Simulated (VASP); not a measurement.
# Ni (Im-3m) in VASP: further runs

Ni is run at these levels: LDA; tasks: single point.

Program: VASP 6.6.1. These are calculated values, not measurements. Logs are shortened: lines on timing, memory, paths and dates and some standing lists are left out, and cuts for length are marked.

## Step 1: The cell of the first run

Symmetry: Im-3m, No. 229, cubic system. Conventional cell: a = 2.767 Å, b = 2.767 Å, c = 2.767 Å, α = 90.00°, β = 90.00°, γ = 90.00°. Ni (site symmetry m-3m) has 14 Ni at 2.40 to 2.77 Å within 3.2 Å.

## Step 2: Single point, LDA

File INCAR:

```
SYSTEM = Ni
PREC = Accurate ; ENCUT = 520
EDIFF = 1E-7 ; ISMEAR = -1
SIGMA = 0.05 ; LREAL = .False.
LASPH = .True. ; NELM = 100
ALGO = Normal ; ISIF = 2
LWAVE = .False. ; LCHARG = .False.
NBANDS = 17
```

File KPOINTS:

```
regular mesh
0
Gamma
  11 11 11
  0 0 0
```

File POSCAR:

```
Ni
1.0
    2.7674309400      0.0000000000      0.0000000000
    0.0000000000      2.7674309400      0.0000000000
    0.0000000000      0.0000000000      2.7674309400
Ni
2
Direct
    0.0000000000      0.0000000000      0.0000000000
    0.5000000000      0.5000000000      0.5000000000
```

Potentials or basis: VASP PAW LDA potentials, release 64 (Ni).

Started as:

```bash
> cat potpaw_LDA.64/Ni/POTCAR > POTCAR
> mpirun -np 1 vasp_std > vasp.out
```

OUTCAR:

```text
SYSTEM = Ni
   PREC = Accurate
   ENCUT = 520
   EDIFF = 1E-7
   ISMEAR = -1
   LREAL = .False.
   LASPH = .True.
   NELM = 100
   ISIF = 2

 ion  position               nearest neighbor table
   1  0.000  0.000  0.000-   2 2.40   2 2.40   2 2.40   2 2.40   2 2.40   2 2.40   2 2.40   2 2.40

   2  0.500  0.500  0.500-   1 2.40   1 2.40   1 2.40   1 2.40   1 2.40   1 2.40   1 2.40   1 2.40

  LATTYP: Found a simple cubic cell.
 ALAT       =     2.7674309400

  Lattice vectors:

 A1 = (   2.7674309400,   0.0000000000,   0.0000000000)
 A2 = (   0.0000000000,   2.7674309400,   0.0000000000)
 A3 = (   0.0000000000,   0.0000000000,   2.7674309400)

Analysis of symmetry for initial positions (statically):
=====================================================================
 Subroutine PRICEL returns following result:

  LATTYP: Found a body centered cubic cell.
 ALAT       =     2.7674309400

  Lattice vectors:

 A1 = (   1.3837154700,   1.3837154700,  -1.3837154700)
 A2 = (  -1.3837154700,   1.3837154700,   1.3837154700)
 A3 = (   1.3837154700,  -1.3837154700,   1.3837154700)

   2 primitive cells build up your supercell.

 Routine SETGRP: Setting up the symmetry group for a
 simple cubic supercell.

 Subroutine GETGRP returns: Found 48 space group operations
 (whereof 48 operations were pure point group operations)
 out of a pool of 48 trial point group operations.

The static configuration has the point symmetry O_h .

Analysis of symmetry for dynamics (positions and initial velocities):
=====================================================================
 Subroutine PRICEL returns following result:

  LATTYP: Found a body centered cubic cell.
 ALAT       =     2.7674309400

  Lattice vectors:

 A1 = (   1.3837154700,   1.3837154700,  -1.3837154700)
 A2 = (  -1.3837154700,   1.3837154700,   1.3837154700)
 A3 = (   1.3837154700,  -1.3837154700,   1.3837154700)

   2 primitive cells build up your supercell.

 Routine SETGRP: Setting up the symmetry group for a
 simple cubic supercell.

 Subroutine GETGRP returns: Found 48 space group operations
 (whereof 48 operations were pure point group operations)
 out of a pool of 48 trial point group operations.

The dynamic configuration has the point symmetry O_h .

 Subroutine INISYM returns: Found 48 space group operations
 (whereof 48 operations are pure point group operations),
 and found     2 'primitive' translations

----------------------------------------------------------------------------------------

                                     Primitive cell

  volume of cell :      10.5974

  direct lattice vectors                    reciprocal lattice vectors
     1.383715470  1.383715470 -1.383715470     0.361345964  0.361345964  0.000000000
    -1.383715470  1.383715470  1.383715470    -0.000000000  0.361345964  0.361345964
     1.383715470 -1.383715470  1.383715470     0.361345964  0.000000000  0.361345964

  length of vectors
     2.396665497  2.396665497  2.396665497     0.511020363  0.511020363  0.511020363

  position of ions in fractional coordinates (direct lattice)
     0.000000000  0.000000000  0.000000000

  ion indices of the primitive-cell ions
   primitive index   ion index
                 1           1

----------------------------------------------------------------------------------------

 KPOINTS: regular mesh

Automatic generation of k-mesh.
 Grid dimensions read from file:
 generate k-points for:   11   11   11

 Generating k-lattice:

  Cartesian coordinates                     Fractional coordinates (reciprocal lattice)
     0.032849633  0.000000000  0.000000000     0.090909091  0.000000000  0.000000000
     0.000000000  0.032849633  0.000000000     0.000000000  0.090909091  0.000000000
     0.000000000  0.000000000  0.032849633     0.000000000  0.000000000  0.090909091

  Length of vectors
     0.032849633  0.032849633  0.032849633

  Shift w.r.t. Gamma in fractional coordinates (k-lattice)
     0.000000000  0.000000000  0.000000000

 Subroutine IBZKPT returns following result:
 ===========================================

 Found     56 irreducible k-points:

 Following reciprocal coordinates:
            Coordinates               Weight
  0.000000  0.000000  0.000000      1.000000
  0.090909  0.000000  0.000000      6.000000
  0.181818  0.000000  0.000000      6.000000
  0.272727  0.000000  0.000000      6.000000
  0.363636  0.000000  0.000000      6.000000
  0.454545  0.000000  0.000000      6.000000
[... 16 lines left out ...]
  0.181818  0.090909  0.090909     24.000000
  0.272727  0.090909  0.090909     24.000000
 [... further k-points ...]
   k-points           NKPTS =     56   k-points in BZ     NKDIM =     56   number of bands    NBANDS=     17
   number of dos      NEDOS =    301   number of ions     NIONS =      2
   total plane-waves  NPLWV =  13824
   dimension x,y,z NGX =    24 NGY =   24 NGZ =   24
   dimension x,y,z NGXF=    48 NGYF=   48 NGZF=   48
   ions per type =               2
   NGX,Y,Z   is equivalent  to a cutoff of  14.42, 14.42, 14.42 a.u.
   NGXF,Y,Z  is equivalent  to a cutoff of  28.83, 28.83, 28.83 a.u.
 SYSTEM =  Ni
   PREC   = accura    normal or accurate (medium, high low for compatibility)
   ISTART =      0    job   : 0-new  1-cont  2-samecut
   ICHARG =      2    charge: 1-file 2-atom 10-const
   ISPIN  =      1    spin polarized calculation?
   LNONCOLLINEAR =      F non collinear calculations
   LSORBIT =      F    spin-orbit coupling
   LASPH  =      T    aspherical Exc in radial PAW
   ENCUT  =  520.0 eV  38.22 Ry    6.18 a.u.   5.15  5.15  5.15*2*pi/ulx,y,z
   NELM   =    100;   NELMIN=  2; NELMDL= -5     # of ELM steps
   EDIFF  = 0.1E-06   stopping-criterion for ELM
   LREAL  =      F    real-space projection
   EDIFFG = 0.1E-05   stopping-criterion for IOM
   NSW    =      0    number of steps for IOM
   IBRION =     -1    ionic relax: 0-MD 1-quasi-New 2-CG
   NFREE  =      0    steps in history (QN), initial steepest desc. (CG)
   ISIF   =      2    stress and relaxation
   ISYM   =      2    0-nonsym 1-usesym 2-fastsym
   POTIM  = 0.5000    time-step for ionic-motion
   TEBEG  =    0.0;   TEEND  =   0.0 temperature during run
   PSTRESS=    0.0 pullay stress
   NELECT =      20.0000    total number of electrons
   NUPDOWN=      -1.0000    fix difference up-down
   EMIN   =  10.00;   EMAX   =-10.00  energy-range for DOS
   EFERMI =   0.00;   METHOD = LEGACY
   ISMEAR =    -1;   SIGMA  =   0.05  broadening in eV -4-tet -1-fermi 0-gaus
   EFERMI_NEDOS =   21; number of points for ismear=-14 and -15
   IALGO  =     38    algorithm
   IMIX   =      4    mixing-type and parameters
     AMIX     =   0.40;   BMIX     =  1.00
     AMIX_MAG =   1.60;   BMIX_MAG =  1.00
  volume/ion in A,a.u.               =      10.60        71.51
  Fermi-wavevector in a.u.,A,eV,Ry     =   1.605738  3.034405 35.081190  2.578395
  Thomas-Fermi vector in A             =   2.702037
   LORBIT       =      0    0 simple, 1 ext, 2 COOP (PROOUT), +10 PAW based schemes
   GGA     = CA    functional components
   LHFCALC =     F    Hartree Fock is set to
   AEXX    =    0.0000 exact exchange contribution
   IVDW    =     0    specifies the selected vdW correction
   LEPSILON=     F    determine dielectric tensor
   LRPA    =     F    only Hartree local field effects (RPA)
 non-spin polarized calculation
  energy-cutoff  :      520.00
  volume of cell :       21.19
 maximum number of plane-waves:       587
 NGX is ok and might be reduce to    24
   NGX = 11   NGY = 11   NGZ = 11

 number of electron      19.9999999 magnetization

 Free energy of the ion-electron system (eV)
  ---------------------------------------------------
  ext. energy  EPLUGINS =         0.00000000
  ---------------------------------------------------
  free energy    TOTEN  =       -12.92976244 eV

  energy without entropy =      -12.89674209  energy(sigma->0) =      -12.91325227

 E-fermi :   9.2361     XC(G=0): -13.7659

 val. band max:        9.2356011453   @ k =   0.1818   0.0000   0.0000
 cond. band min:       9.2370642278   @ k =   0.2727   0.0909   0.0909
 fundamental gap:      0.0014630825
 Fermi energy:         9.2361220608

 k-point     1 :       0.0000    0.0000    0.0000
  band No.  band energies     occupation
      1       0.2641      2.00000
      2       5.1574      2.00000
      3       5.1574      2.00000
      4       7.2505      2.00000
      5       7.2505      2.00000
      6       7.2505      2.00000
[... 9 lines left out ...]
     16      25.4280      0.00000
     17      29.4057      0.00000

 k-point     2 :       0.0909    0.0000    0.0000
  band No.  band energies     occupation
      1       0.4387      2.00000
      2       5.2150      2.00000
      3       5.2281      2.00000
      4       7.2488      2.00000
      5       7.2488      2.00000
      6       7.2930      2.00000
[... 9 lines left out ...]
     16      26.2877      0.00000
     17      30.0747      0.00000

 k-point     3 :       0.1818    0.0000    0.0000
  band No.  band energies     occupation
      1       0.9531      2.00000
      2       5.3582      2.00000
      3       5.4352      2.00000
      4       7.2517      2.00000
      5       7.2517      2.00000
      6       7.4176      2.00000
[... 9 lines left out ...]
     16      27.2146      0.00000
     17      32.4128      0.00000

 k-point     4 :       0.2727    0.0000    0.0000
  band No.  band energies     occupation
      1       1.7750      2.00000
      2       5.4915      2.00000
      3       5.7634      2.00000
      4       7.2801      2.00000
      5       7.2801      2.00000
      6       7.6149      2.00000
[... 9 lines left out ...]
     16      27.7262      0.00000
     17      31.0011      0.00000
[... 343 lines left out ...]
      1       0.7826      2.00000
      2       5.3472      2.00000
      3       5.3472      2.00000
      4       7.1572      2.00000
      5       7.1572      2.00000
      6       7.5365      2.00000
[... 9 lines left out ...]
     16      27.0658      0.00000
     17      31.0557      0.00000

 k-point    23 :       0.1818    0.0909    0.0909
  band No.  band energies     occupation
      1       1.2853      2.00000
      2       5.4984      2.00000
      3       5.5328      2.00000
      4       7.0654      2.00000
      5       7.1300      2.00000
      6       7.7530      2.00000
[... 9 lines left out ...]
     16      28.5488      0.00000
     17      31.0535      0.00000

 k-point    24 :       0.2727    0.0909    0.0909
  band No.  band energies     occupation
      1       2.0834      2.00000
      2       5.6337      2.00000
      3       5.8221      2.00000
      4       7.0335      2.00000
      5       7.0949      2.00000
      6       7.9320      2.00000
[... 9 lines left out ...]
     16      28.8745      0.00000
     17      29.3764      0.00000

 [... further k-points ...]
[... 5 lines left out ...]
  --------------------------------------------------------------------------------------
  -------------------------------------------------------------------------------------
  Total       -1.5839691     -1.5839691     -1.5839691     -0.0000000     -0.0000000      0.0000000
  in kB     -119.7365998   -119.7365998   -119.7365998     -0.0000000     -0.0000000      0.0000000
  external PRESSURE =    -119.7365998 kB  Pullay stress =       0.0000000 kB

 VOLUME and BASIS-vectors are now :
 -----------------------------------------------------------------------------
  energy-cutoff  :      520.00
  volume of cell :       21.19
      direct lattice vectors                 reciprocal lattice vectors
     2.767430940  0.000000000  0.000000000     0.361345964  0.000000000  0.000000000
     0.000000000  2.767430940  0.000000000     0.000000000  0.361345964  0.000000000
     0.000000000  0.000000000  2.767430940     0.000000000  0.000000000  0.361345964

 POSITION                                       TOTAL-FORCE (eV/Angst)
 -----------------------------------------------------------------------------------
      0.00000      0.00000      0.00000        -0.000000     -0.000000     -0.000000
      1.38372      1.38372      1.38372         0.000000      0.000000      0.000000
 -----------------------------------------------------------------------------------
    total drift:                                0.000000      0.000000     -0.000000

  FREE ENERGIE OF THE ION-ELECTRON SYSTEM (eV)
  ---------------------------------------------------
  free  energy   TOTEN  =       -12.9297624442 eV

  energy  without entropy=      -12.8967420938  energy(sigma->0) =      -12.91325227
```

Run time: 6.8 s. Hardware: 1 thread of Intel Xeon 6975P-C (Granite Rapids), shared host; peak memory 0.13 GiB.

Results:

- Free energy: -12.9298 eV
- Pressure: -12.0 GPa
- Band gap on the k mesh: zero (band 10 reaches 9.59 eV, above the bottom of band 11 at 9.03 eV)

Levels at points of the mesh, in eV from the Fermi level:
| k point | band 7 | band 8 | band 9 | band 10 | band 11 | band 12 | band 13 | band 14 |
| --- | --- | --- | --- | --- | --- | --- | --- | --- |
| (0.00, 0.00, 0.00) | -0.56 | -0.56 | 0.17 | 0.17 | 0.17 | 9.99 | 9.99 | 9.99 |

Caveat: the run has no spin polarisation.

## Step 3: Single point, LDA, collinear spin, ferromagnetic start

File INCAR:

```
SYSTEM = Ni
ALGO     = Normal         ! electronic algorithm
EDIFF    = 1E-6           ! SCF threshold, eV
ENCUT    = 520            ! plane-wave cutoff, eV
GGA      = CA             ! functional
ISIF     = 2              ! what is computed and relaxed
ISMEAR   = -1             ! smearing method
ISPIN    = 2              ! spin polarisation
LASPH    = .True.         ! aspherical terms in the spheres
LCHARG   = .False.        ! write CHGCAR
LMAXMIX  = 4              ! l up to which the mixer works
LORBIT   = 11             ! projections on sites
LREAL    = .False.        ! projectors in reciprocal space
LWAVE    = .False.        ! write WAVECAR
MAGMOM   = 1.5 1.5        ! initial moments
NBANDS   = 21             ! bands
NELM     = 150            ! most SCF steps
PREC     = Accurate       ! precision mode
SIGMA    = 0.05           ! smearing width, eV
```

File KPOINTS:

```
k-points
0
Gamma
  11 11 11
  0 0 0
```

POSCAR is that of step 2.

Potentials or basis: VASP PAW LDA potentials, release 64 (Ni).

Started as:

```bash
> cat potpaw_LDA.64/Ni/POTCAR > POTCAR
> mpirun -np 1 vasp_std > vasp.out
```

Wall time 15 s (1 thread of Intel Xeon 6975P-C (Granite Rapids), shared host); peak memory 0.15 GiB.

Results (log left out):

* Free energy: -12.9340 eV
* Pressure: -10.8 GPa
* Net moment: 0.90 μB per cell
* Site moments: Ni +0.45 μB
* Valence electrons inside the program's atomic spheres: Ni 9.37

Levels at points of the mesh, in eV from the Fermi level:
Spin up:
| k point | band 8 | band 9 | band 10 | band 11 | band 12 | band 13 | band 14 | band 15 |
| --- | --- | --- | --- | --- | --- | --- | --- | --- |
| (0.00, 0.00, 0.00) | -0.78 | -0.11 | -0.11 | -0.11 | 9.93 | 9.93 | 9.93 | 16.09 |
Spin down:
```
           k point  band 7  band 8  band 9  band 10  band 11  band 12  band 13  band 14
(0.00, 0.00, 0.00)   -0.39   -0.39    0.41     0.41     0.41    10.00    10.00    10.00
```

## Step 4: Single point, LDA, collinear spin, ferromagnetic start

File INCAR:

```
PREC     = Accurate       # precision mode
ENCUT    = 520            # plane-wave cutoff, eV
EDIFF    = 1E-7           # SCF threshold, eV
ISMEAR   = -1             # smearing method
SIGMA    = 0.05           # smearing width, eV
LREAL    = False          # projectors in reciprocal space
LASPH    = True           # aspherical terms in the spheres
NELM     = 150            # most SCF steps
ALGO     = Normal         # electronic algorithm
ISIF     = 2              # what is computed and relaxed
LWAVE    = False          # write WAVECAR
LCHARG   = True           # write CHGCAR
ISPIN    = 2              # spin polarisation
MAGMOM   = 1.5 1.5        # initial moments
LORBIT   = 11             # projections on sites
LMAXMIX  = 4              # l up to which the mixer works
GGA      = CA             # functional
LELF     = True           # ELF
LVHAR    = True         
NBANDS   = 21             # bands
```

File KPOINTS:

```
Automatic mesh
0
Gamma
  11 11 11
```

POSCAR is that of step 3.

Started as:

```bash
> cat potpaw_LDA.64/Ni/POTCAR > POTCAR
> mpirun -np 1 vasp_std > vasp.out
```

Wall time 17 s (1 thread of Intel Xeon 6975P-C (Granite Rapids), shared host); peak memory 0.15 GiB.

It converged, with:

```yaml
Free_energy: -12.9340 eV
Pressure: -10.8 GPa
Net_moment: 0.90 μB per cell
Site_moments: Ni +0.45 μB
Valence_electrons_inside_the_program's_atomic_spheres: Ni 9.37
```

Levels at points of the mesh, in eV from the Fermi level:
Spin up:
```tsv
k point	band 9	band 10	band 11	band 12	band 13	band 14
(0.00, 0.00, 0.00)	-0.11	-0.11	-0.11	9.93	9.93	9.93
```
Spin down:
```csv
k point,band 8,band 9,band 10,band 11,band 12,band 13
"(0.00, 0.00, 0.00)",-0.39,0.41,0.41,0.41,10.00,10.00
```

[end of part 1 of 2]
